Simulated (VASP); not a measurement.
# Ti (P6_3/mmc) in VASP: notebook

Ti is run at these levels: PBEsol; tasks: single point.

Program: VASP 6.6.1. These are calculated values, not measurements. Logs are shortened: lines on timing, memory, paths and dates and some standing lists are left out, and cuts for length are marked.

### 1 The cell of the first run

Symmetry: P6_3/mmc, No. 194, hexagonal system. Conventional cell: a = 2.714 Å, b = 2.714 Å, c = 5.061 Å, α = 90.00°, β = 90.00°, γ = 120.00°. Ti (site symmetry -6m2) has 12 Ti at 2.71 to 2.98 Å within 3.6 Å.

### 2 Single point, PBEsol (strain -0.080 along x and y, +0.080 along z)

Contents of INCAR:

```
SYSTEM = Ti
PREC     = Accurate       ! precision mode
ENCUT    = 520            ! plane-wave cutoff, eV
EDIFF    = 1E-6           ! SCF threshold, eV
ISMEAR   = 0              ! smearing method
SIGMA    = 0.15           ! smearing width, eV
LREAL    = .False.        ! projectors in reciprocal space
LASPH    = .True.         ! aspherical terms in the spheres
NELM     = 60             ! most SCF steps
ALGO     = Fast           ! electronic algorithm
ISIF     = 2              ! what is computed and relaxed
LWAVE    = .False.        ! write WAVECAR
LCHARG   = .False.        ! write CHGCAR
GGA      = PS             ! functional
NBANDS   = 19             ! bands
```

Contents of KPOINTS:

```
Automatic mesh
0
Gamma
  18 18 10
  0 0 0
```

Contents of POSCAR:

```
Ti
1.0
    2.7139980316      0.0000000000      0.0000000000
   -1.3569990158      2.3503912412      0.0000000000
    0.0000000000      0.0000000000      5.0608800000
Ti
2
Direct
    0.3333333333      0.6666666667      0.2500000000
    0.6666666667      0.3333333333      0.7500000000
```

Potentials or basis: VASP PAW PBE potentials, release 64 (Ti_sv).

The run is started by

```console
$ cat potpaw_PBE.64/Ti_sv/POTCAR > POTCAR
$ mpirun -np 1 vasp_std > vasp.out
```

OUTCAR:

```text
SYSTEM = Ti
   PREC = Accurate
   ENCUT = 520
   EDIFF = 1E-6
   ISMEAR = 0
   LREAL = .False.
   LASPH = .True.
   NELM = 60
   ISIF = 2
   GGA = PS

 ion  position               nearest neighbor table
   1  0.333  0.667  0.250-
   2  0.667  0.333  0.750-

  LATTYP: Found a hexagonal cell.
 ALAT       =     2.7139980316
 C/A-ratio  =     1.8647323768

  Lattice vectors:

 A1 = (   2.7139980316,   0.0000000000,   0.0000000000)
 A2 = (  -1.3569990158,   2.3503912412,   0.0000000000)
 A3 = (   0.0000000000,   0.0000000000,   5.0608800000)

Analysis of symmetry for initial positions (statically):
=====================================================================
 Subroutine PRICEL returns:
 Original cell was already a primitive cell.

 Routine SETGRP: Setting up the symmetry group for a
 hexagonal supercell.

 Subroutine GETGRP returns: Found 24 space group operations
 (whereof 12 operations were pure point group operations)
 out of a pool of 24 trial point group operations.

The static configuration has the point symmetry D_3d.
 The point group associated with its full space group is D_6h.

Analysis of symmetry for dynamics (positions and initial velocities):
=====================================================================
 Subroutine PRICEL returns:
 Original cell was already a primitive cell.

 Routine SETGRP: Setting up the symmetry group for a
 hexagonal supercell.

 Subroutine GETGRP returns: Found 24 space group operations
 (whereof 12 operations were pure point group operations)
 out of a pool of 24 trial point group operations.

The dynamic configuration has the point symmetry D_3d.
 The point group associated with its full space group is D_6h.

 Subroutine INISYM returns: Found 24 space group operations
 (whereof 12 operations are pure point group operations),
 and found     1 'primitive' translations

----------------------------------------------------------------------------------------

                                     Primitive cell

  volume of cell :      32.2831

  direct lattice vectors                    reciprocal lattice vectors
     2.713998032  0.000000000  0.000000000     0.368460105  0.212730541  0.000000000
    -1.356999016  2.350391241  0.000000000     0.000000000  0.425461082  0.000000000
     0.000000000  0.000000000  5.060880000     0.000000000  0.000000000  0.197594094

  length of vectors
     2.713998032  2.713998032  5.060880000     0.425461082  0.425461082  0.197594094

  position of ions in fractional coordinates (direct lattice)
     0.333333333  0.666666667  0.250000000
     0.666666667  0.333333333  0.750000000

  ion indices of the primitive-cell ions
   primitive index   ion index
                 1           1
                 2           2

----------------------------------------------------------------------------------------

 KPOINTS: Automatic mesh

Automatic generation of k-mesh.
 Grid dimensions read from file:
 generate k-points for:   18   18   10

 Generating k-lattice:

  Cartesian coordinates                     Fractional coordinates (reciprocal lattice)
     0.020470006  0.011818363  0.000000000     0.055555556 -0.000000000  0.000000000
     0.000000000  0.023636727  0.000000000     0.000000000  0.055555556  0.000000000
     0.000000000  0.000000000  0.019759409     0.000000000  0.000000000  0.100000000

  Length of vectors
     0.023636727  0.023636727  0.019759409

  Shift w.r.t. Gamma in fractional coordinates (k-lattice)
     0.000000000  0.000000000  0.000000000

 Subroutine IBZKPT returns following result:
 ===========================================

 Found    222 irreducible k-points:

 Following reciprocal coordinates:
            Coordinates               Weight
  0.000000  0.000000  0.000000      1.000000
  0.055556  0.000000  0.000000      6.000000
  0.111111  0.000000  0.000000      6.000000
  0.166667  0.000000  0.000000      6.000000
  0.222222  0.000000  0.000000      6.000000
  0.277778  0.000000  0.000000      6.000000
[... 16 lines left out ...]
  0.333333  0.111111  0.000000     12.000000
  0.388889  0.111111  0.000000     12.000000
 [... further k-points ...]
   k-points           NKPTS =    222   k-points in BZ     NKDIM =    222   number of bands    NBANDS=     19
   number of dos      NEDOS =    301   number of ions     NIONS =      2
   total plane-waves  NPLWV =  16000
   dimension x,y,z NGX =    20 NGY =   20 NGZ =   40
   dimension x,y,z NGXF=    40 NGYF=   40 NGZF=   80
   ions per type =               2
   NGX,Y,Z   is equivalent  to a cutoff of  12.25, 12.25, 13.14 a.u.
   NGXF,Y,Z  is equivalent  to a cutoff of  24.50, 24.50, 26.28 a.u.
 SYSTEM =  Ti
   PREC   = accura    normal or accurate (medium, high low for compatibility)
   ISTART =      0    job   : 0-new  1-cont  2-samecut
   ICHARG =      2    charge: 1-file 2-atom 10-const
   ISPIN  =      1    spin polarized calculation?
   LNONCOLLINEAR =      F non collinear calculations
   LSORBIT =      F    spin-orbit coupling
   LASPH  =      T    aspherical Exc in radial PAW
   ENCUT  =  520.0 eV  38.22 Ry    6.18 a.u.   5.05  5.05  9.41*2*pi/ulx,y,z
   NELM   =     60;   NELMIN=  2; NELMDL= -5     # of ELM steps
   EDIFF  = 0.1E-05   stopping-criterion for ELM
   LREAL  =      F    real-space projection
   EDIFFG = 0.1E-04   stopping-criterion for IOM
   NSW    =      0    number of steps for IOM
   IBRION =     -1    ionic relax: 0-MD 1-quasi-New 2-CG
   NFREE  =      0    steps in history (QN), initial steepest desc. (CG)
   ISIF   =      2    stress and relaxation
   ISYM   =      2    0-nonsym 1-usesym 2-fastsym
   POTIM  = 0.5000    time-step for ionic-motion
   TEBEG  =    0.0;   TEEND  =   0.0 temperature during run
   PSTRESS=    0.0 pullay stress
   NELECT =      24.0000    total number of electrons
   NUPDOWN=      -1.0000    fix difference up-down
   EMIN   =  10.00;   EMAX   =-10.00  energy-range for DOS
   EFERMI =   0.00;   METHOD = LEGACY
   ISMEAR =     0;   SIGMA  =   0.15  broadening in eV -4-tet -1-fermi 0-gaus
   EFERMI_NEDOS =   21; number of points for ismear=-14 and -15
   IALGO  =     68    algorithm
   IMIX   =      4    mixing-type and parameters
     AMIX     =   0.40;   BMIX     =  1.00
     AMIX_MAG =   1.60;   BMIX_MAG =  1.00
  volume/ion in A,a.u.               =      16.14       108.93
  Fermi-wavevector in a.u.,A,eV,Ry     =   1.483042  2.802542 29.924823  2.199412
  Thomas-Fermi vector in A             =   2.596753
   LORBIT       =      0    0 simple, 1 ext, 2 COOP (PROOUT), +10 PAW based schemes
   GGA     = PS    functional components
   LHFCALC =     F    Hartree Fock is set to
   AEXX    =    0.0000 exact exchange contribution
   IVDW    =     0    specifies the selected vdW correction
   LEPSILON=     F    determine dielectric tensor
   LRPA    =     F    only Hartree local field effects (RPA)
 non-spin polarized calculation
 RMM-DIIS sequential band-by-band and
 Gauss-broadening in eV      SIGMA  =   0.15
  energy-cutoff  :      520.00
  volume of cell :       32.28
 maximum number of plane-waves:       894
   NGX = 11   NGY = 11   NGZ = 19

 number of electron      24.0000004 magnetization

 Free energy of the ion-electron system (eV)
  ---------------------------------------------------
  ext. energy  EPLUGINS =         0.00000000
  ---------------------------------------------------
  free energy    TOTEN  =       -16.49558157 eV

  energy without entropy =      -16.46883020  energy(sigma->0) =      -16.48220588

 E-fermi :   8.9230     XC(G=0): -11.9697

 val. band max:        8.9205497409   @ k =   0.1111   0.1111   0.3000
 cond. band min:       8.9294270316   @ k =   0.1667   0.1667   0.4000
 fundamental gap:      0.0088772907
 Fermi energy:         8.9229785197

 k-point     1 :       0.0000    0.0000    0.0000
  band No.  band energies     occupation
      1     -47.4336      2.00000
      2     -47.3370      2.00000
      3     -24.0503      2.00000
      4     -23.4313      2.00000
      5     -23.2265      2.00000
      6     -23.2265      2.00000
[... 11 lines left out ...]
     18      11.6523      0.00000
     19      12.6144      0.00000

 k-point     2 :       0.0556    0.0000    0.0000
  band No.  band energies     occupation
      1     -47.4276      2.00000
      2     -47.3323      2.00000
      3     -24.0414      2.00000
      4     -23.4310      2.00000
      5     -23.2566      2.00000
      6     -23.2342      2.00000
[... 11 lines left out ...]
     18      11.5982      0.00000
     19      12.6470      0.00000

 k-point     3 :       0.1111    0.0000    0.0000
  band No.  band energies     occupation
      1     -47.4101      2.00000
      2     -47.3186      2.00000
      3     -24.0153      2.00000
      4     -23.4303      2.00000
      5     -23.3429      2.00000
      6     -23.2942      2.00000
[... 11 lines left out ...]
     18      11.4547      0.00000
     19      12.6593      0.00000

 k-point     4 :       0.1667    0.0000    0.0000
  band No.  band energies     occupation
      1     -47.3830      2.00000
      2     -47.2978      2.00000
      3     -23.9743      2.00000
      4     -23.4747      2.00000
      5     -23.4303      2.00000
      6     -23.4247      2.00000
[... 11 lines left out ...]
     18      11.2588      0.00000
     19      12.6814      0.00000

 k-point     5 :       0.2222    0.0000    0.0000
  band No.  band energies     occupation
      1     -47.3492      2.00000
      2     -47.2724      2.00000
      3     -23.9215      2.00000
      4     -23.6356      2.00000
      5     -23.5810      2.00000
      6     -23.4324      2.00000
[... 11 lines left out ...]
     18      11.4068      0.00000
     19      12.6894      0.00000
[... 334 lines left out ...]
      2     -47.2378      2.00000
      3     -23.8422      2.00000
      4     -23.8126      2.00000
      5     -23.7723      2.00000
      6     -23.4409      2.00000
[... 11 lines left out ...]
     18      12.3762      0.00000
     19      12.4917      0.00000

 k-point    22 :       0.2778    0.1111    0.0000
  band No.  band energies     occupation
      1     -47.2673      2.00000
      2     -47.2152      2.00000
      3     -23.9533      2.00000
      4     -23.8958      2.00000
      5     -23.7822      2.00000
      6     -23.4609      2.00000
[... 11 lines left out ...]
     18      12.5235      0.00000
     19      13.0210      0.00000

 k-point    23 :       0.3333    0.1111    0.0000
  band No.  band energies     occupation
      1     -47.2385      2.00000
      2     -47.1978      2.00000
      3     -24.0666      2.00000
      4     -23.9955      2.00000
      5     -23.7261      2.00000
      6     -23.5026      2.00000
[... 11 lines left out ...]
     18      12.8683      0.00000
     19      13.6501      0.00000

 k-point    24 :       0.3889    0.1111    0.0000
  band No.  band energies     occupation
      1     -47.2186      2.00000
      2     -47.1875      2.00000
      3     -24.1400      2.00000
      4     -24.0602      2.00000
      5     -23.6825      2.00000
      6     -23.5296      2.00000
[... 11 lines left out ...]
     18      12.9981      0.00000
     19      14.2183      0.00000

 [... further k-points ...]

------------------------ aborting loop because EDIFF is reached ----------------------------------------

  FORCE on cell =-STRESS in cart. coord.  units (eV):
  Direction    XX          YY          ZZ          XY          YZ          ZX
  --------------------------------------------------------------------------------------
  -------------------------------------------------------------------------------------
  Total        1.6376167      1.6376167     -1.1432704     -0.0000000      0.0000000      0.0000000
  in kB       81.2731537     81.2731537    -56.7392772     -0.0000000      0.0000000      0.0000000
  external PRESSURE =      35.2690100 kB  Pullay stress =       0.0000000 kB

 VOLUME and BASIS-vectors are now :
 -----------------------------------------------------------------------------
  energy-cutoff  :      520.00
  volume of cell :       32.28
      direct lattice vectors                 reciprocal lattice vectors
     2.713998032  0.000000000  0.000000000     0.368460105  0.212730541  0.000000000
    -1.356999016  2.350391241  0.000000000     0.000000000  0.425461082  0.000000000
     0.000000000  0.000000000  5.060880000     0.000000000  0.000000000  0.197594094

 POSITION                                       TOTAL-FORCE (eV/Angst)
 -----------------------------------------------------------------------------------
     -0.00000      1.56693      1.26522         0.000000      0.000000      0.000000
      1.35700      0.78346      3.79566        -0.000000     -0.000000      0.000000
 -----------------------------------------------------------------------------------
    total drift:                               -0.000000      0.000000     -0.000000

  FREE ENERGIE OF THE ION-ELECTRON SYSTEM (eV)
  ---------------------------------------------------
  free  energy   TOTEN  =       -16.4955815660 eV

  energy  without entropy=      -16.4688302008  energy(sigma->0) =      -16.48220588
```

It took 3.5 min on 1 thread of AMD EPYC 9R45 (Zen 5), shared host; peak memory 0.2 GiB.

Results:

* Free energy: -16.4956 eV
* Pressure: 3.5 GPa
* Band gap on the k mesh: zero (bands 12 and 13 overlap by 0.30 eV)

Stress tensor (GPa, compression positive):
```
 8.13  0.00  0.00
 0.00  8.13  0.00
 0.00  0.00 -5.67
```

Caveat: the cell differs from its parent crystal (strain -0.080 along x and y, +0.080 along z); the stress differs along the axes, from -6 to 8 GPa; the PAW data sets were made with another functional, which shifts forces and pressure a little.

### 3 Single point, PBEsol (strain +0.000 along x and y, -0.080 along z)

Contents of INCAR:

```
ALGO = Fast
EDIFF = 1E-7
ENCUT = 520
GGA = PS
ISIF = 2
ISMEAR = 0
LASPH = T
LCHARG = F
LREAL = F
LWAVE = F
NBANDS = 19
NELM = 100
PREC = Accurate
SIGMA = 0.15
```

Contents of KPOINTS:

```
k-points
0
Gamma
  18 18 10
```

Contents of POSCAR:

```
Ti
1.0
    2.9499978604      0.0000000000      0.0000000000
   -1.4749989302      2.5547730882      0.0000000000
    0.0000000000      0.0000000000      4.3111200000
Ti
2
Direct
    0.3333333333      0.6666666667      0.2500000000
    0.6666666667      0.3333333333      0.7500000000
```

Potentials or basis: VASP PAW PBE potentials, release 64 (Ti_sv).

The run is started by

```console
$ cat potpaw_PBE.64/Ti_sv/POTCAR > POTCAR
$ mpirun -np 1 vasp_std > vasp.out
```

Wall time 5.2 min (1 thread of AMD EPYC 9R45 (Zen 5), shared host); peak memory 0.2 GiB.

It converged, with:

```yaml
Free_energy: -16.6300 eV
Pressure: 3.6 GPa
Band_gap_on_the_k_mesh: zero (bands 12 and 13 overlap by 1.15 eV)
```

Stress tensor (GPa, compression positive):
```
0.60 0.00 0.00
0.00 0.60 0.00
0.00 0.00 9.63
```

Levels at points of the mesh, in eV from the Fermi level:
| k point | band 10 | band 11 | band 12 | band 13 | band 14 | band 15 |
| --- | --- | --- | --- | --- | --- | --- |
| (0.00, 0.00, 0.00) | -2.87 | 0.68 | 0.68 | 1.31 | 1.31 | 1.39 |
| (0.50, 0.00, 0.00) | -2.45 | -1.90 | -0.84 | 0.07 | 1.03 | 1.63 |
| (0.00, 0.00, 0.50) | -4.21 | 0.42 | 0.42 | 0.42 | 0.42 | 0.44 |
| (0.50, 0.00, 0.50) | -2.71 | -0.72 | -0.72 | 1.48 | 1.48 | 1.60 |

Caveat: the cell differs from its parent crystal (strain +0.000 along x and y, -0.080 along z); the stress differs along the axes, from 1 to 10 GPa; the PAW data sets were made with another functional, which shifts forces and pressure a little.

The gap in the log of VASP goes by the Fermi energy; the results here count the filled bands.